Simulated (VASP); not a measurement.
A run of VASP 6.6.1 is set up as follows.

INCAR

```
SYSTEM = Cr
PREC = Accurate
ENCUT = 520
EDIFF = 1E-6
ISMEAR = -1
SIGMA = 0.1
LREAL = .False.
LASPH = .True.
NELM = 60
ALGO = Normal
ISIF = 2
LWAVE = .False.
LCHARG = .True.
GGA = B5
ALDAX = 1.0
AGGAX = 1.0
AGGAC = 1.0
ALDAC = 0.0
LELF = .True.
LVHAR = .True.
NBANDS = 19
```

Contents of KPOINTS:

```
regular mesh
0
Gamma
  12 12 12
  0 0 0
```

The input POSCAR:

```
Cr
1.0
    0.0000000000      2.4805560725      2.4805560725
    2.4805560725      0.0000000000      2.4805560725
    2.4805560725      2.4805560725      0.0000000000
Cr
2
Direct
    0.1250000000      0.1250000000      0.1250000000
    0.8750000000      0.8750000000      0.8750000000
```

Potentials or basis: VASP PAW PBE potentials, release 64 (Cr_pv).

Launch:

```sh
$ cat potpaw_PBE.64/Cr_pv/POTCAR > POTCAR
$ mpirun -np 1 vasp_std > vasp.out
```

What does it give for the band gap on the k mesh?

Zero (band 12 reaches 7.96 eV, above the bottom of band 13 at 7.42 eV).

Predict the pressure.

15.6 GPa.

Caveat: the PAW data sets were made with another functional, which shifts forces and pressure a little; the run has no spin polarisation. Spin polarisation is off, so any magnetic state and its effect on volume and gap are missing.

Cost: the BLYP single point behind this (2 atoms in its input) took 21 s of wall time on one MPI rank of Intel Xeon 6975P-C (Granite Rapids). The host was shared with other jobs, which can slow a run.
